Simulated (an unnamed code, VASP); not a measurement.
**Two plane-wave programs on WS2**

```
W S
1.0
     3.18321    0.00000    0.00000
    -1.59160    2.75674    0.00000
     0.00000    0.00000   23.66876
W S
2 4
Direct
  0.33333 0.66667 0.62378
  0.66667 0.33333 0.37622
  0.33333 0.66667 0.31074
  0.66667 0.33333 0.55834
  0.33333 0.66667 0.44166
  0.66667 0.33333 0.68926
```

Alike in both runs: functional PBEsol; dispersion D3(BJ); k mesh 12 × 12 × 2; occupations gaussian, width 0.02 eV; no spin polarisation.

The unnamed code relaxed the structure, and its values are those at the end. VASP's run is a single point on that final structure, the one shown.

```csv
,VASP,unnamed code
version,VASP 6.6.1,unnamed code
potentials or method,"VASP PAW PBE potentials, release 64 (W_sv, S)","scalar-relativistic, plane waves, PAW"
plane-wave cutoff (eV),520,420
valence electrons in the cell,52,52
```

```tsv
	VASP	unnamed code	unnamed code less VASP
gap on the k mesh at the Fermi level (eV)	1.06	1.04	-0.021
least direct gap on the mesh (eV)	1.70	1.70	-0.004
rms of the force components (eV/Å)	0.009	0.001	-0.0075
```

VASP's potentials were made for PBE, not for PBEsol. The unnamed code's warnings: stress scf threshold loose.

Spin-orbit coupling is off throughout.

Run times:

- unnamed code: 38 s of wall time on 1 thread of an Intel Xeon 6975P-C (Granite Rapids), started by `dft run input.yaml --threads 1 --pin off --max-ram 2560MiB --backend cpu --events-out ev --progress --plain --runs-dir out`.

Each run was timed once on a shared host, so it is rough. The unnamed code's time covers its whole relaxation, of 5 steps. The unnamed code was a development build. These times show the scale of the cost.
